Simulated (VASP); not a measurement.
Input of a VASP 6.6.1 run:

Contents of INCAR:

```
SYSTEM = Ge
  PREC = Accurate
  ENCUT = 410
  EDIFF = 1E-6
  ISMEAR = 0
  SIGMA = 0.1
  LREAL = .FALSE.
  LASPH = .TRUE.
  NELM = 120
  ALGO = Normal
  ISIF = 2
  LWAVE = .FALSE.
  LCHARG = .FALSE.
  LDIPOL = .TRUE.
  IDIPOL = 3
  DIPOL = 0.5 0.5 0.500
  NBANDS = 21
  GGA_COMPAT = .FALSE.
  NELMDL = -8
```

The input KPOINTS:

```
Automatic mesh
0
G
  12 12 1
  0 0 0
```

Contents of POSCAR:

```
Ge
1.0
    4.0220000000      0.0000000000      0.0000000000
   -2.0110000000      3.4831541740      0.0000000000
    0.0000000000      0.0000000000     28.0000000000
Ge
2
Direct
    0.3333333333      0.6666666667      0.5076607143
    0.6666666667      0.3333333333      0.4923392857
```

Potentials or basis: VASP PAW LDA potentials, release 64 (Ge_d).

Run with:

```bash
$ cat potpaw_LDA.64/Ge_d/POTCAR > POTCAR
$ mpirun -np 1 vasp_std > vasp.out
```

(1) What does it give for the band gap on the k mesh?

(2) Predict the largest force.

Results:

(1) zero (bands 14 and 15 overlap by 0.41 eV).

(2) 0.404 eV/Å.

Run time: the LDA single point behind this (2 atoms in its input) needed 3.7 min of wall time on one MPI rank of Intel Xeon 8481C. The host was shared, so the time is rough.
